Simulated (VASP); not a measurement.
A run of VASP 6.6.1:

File INCAR:

```
ALGO = Fast
EDIFF = 1E-6
ENCUT = 520
GGA = PE
ISIF = 2
ISMEAR = -1
ISPIN = 2
LASPH = T
LCHARG = F
LMAXMIX = 4
LORBIT = 11
LREAL = F
LWAVE = F
MAGMOM = 2 2 2 2 2 2
NBANDS = 40
NELM = 150
PREC = Accurate
SIGMA = 0.05
```

Contents of KPOINTS:

```
k-points
0
Gamma
  7 7 7
```

Contents of POSCAR:

```
Co
1.0
    0.0000000000      3.1957780103      3.1957780103
    3.1957780103      0.0000000000      3.1957780103
    3.1957780103      3.1957780103      0.0000000000
Co
6
Direct
    0.1250000000      0.1250000000      0.1250000000
    0.6250000000      0.1250000000      0.1250000000
    0.1250000000      0.6250000000      0.1250000000
    0.1250000000      0.1250000000      0.6250000000
    0.5000000000      0.5000000000      0.5000000000
    0.7500000000      0.7500000000      0.7500000000
```

Potentials or basis: VASP PAW PBE potentials, release 64 (Co).

Launch:

```bash
$ cat potpaw_PBE.64/Co/POTCAR > POTCAR
$ mpirun -np 1 vasp_std > vasp.out
```

Hardware: 1 thread of AMD EPYC 9R45 96-Core Processor (Zen 5), on a shared host.

Q: Estimate the wall time of this run.

A: Run time: 110 s on 1 thread of AMD EPYC 9R45 96-Core Processor (Zen 5), with other jobs on the host, peak memory 0.24 GiB. Counts: scf iterations 18, k points 20.
